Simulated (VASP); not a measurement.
Wanted: the native input for a VASP 6.6.1 run.

```
Task                   : single point
Functional             : PBEsol
Potentials or basis    : VASP PAW PBE potentials, release 64 (Sn_d, Se)
Cutoff                 : 500 eV
k mesh                 : 4 × 4 × 4
Occupations            : gaussian, width 0.1 eV
Spin                   : no spin polarisation
Dipole correction      : no
Further INCAR settings : ALGO = Normal; EDIFF = 1e-06; NBANDS = 32
```

The structure of Sn3Se lies in POSCAR:

```
Sn3Se
1.0
    0.0000000000      3.7331380000      3.7331380000
    3.7331380000      0.0000000000      3.7331380000
    3.7331380000      3.7331380000      0.0000000000
Sn Se
3 1
Direct
    0.2500000000      0.2500000000      0.2500000000
    0.7500000000      0.7500000000      0.7500000000
    0.5000000000      0.5000000000      0.5000000000
    0.0000000000      0.0000000000      0.0000000000
```

One way to write it, as run:

INCAR

```
SYSTEM = Sn3Se
PREC = Accurate ; ENCUT = 500
EDIFF = 1E-6 ; ISMEAR = 0
SIGMA = 0.1 ; LREAL = .FALSE.
LASPH = .TRUE. ; NELM = 120
ALGO = Normal ; ISIF = 2
LWAVE = .FALSE. ; LCHARG = .TRUE.
GGA = PS ; LELF = .TRUE.
LVHAR = .TRUE. ; NBANDS = 32
GGA_COMPAT = .FALSE.
```

KPOINTS

```
regular mesh
0
G
  4 4 4
  0 0 0
```

Potentials or basis: VASP PAW PBE potentials, release 64 (Sn_d, Se).

Run with:

```sh
$ cat potpaw_PBE.64/Sn_d/POTCAR potpaw_PBE.64/Se/POTCAR > POTCAR
$ mpirun -np 1 vasp_std > vasp.out
```

Results of the run:

The pressure is -3.8 GPa and the band gap on the k mesh is zero (bands 24 and 25 overlap by 2.17 eV).

Caveat: the k points lie up to 0.36 Å⁻¹ apart, too coarse for converged energies and pressures of a metal; the PAW data sets were made with another functional, which shifts forces and pressure a little; spin-orbit coupling is left out, which moves the levels of the heavy elements.

It took 38 s on 1 thread of Intel Xeon 8481C, with other jobs on the host, peak memory 0.24 GiB.
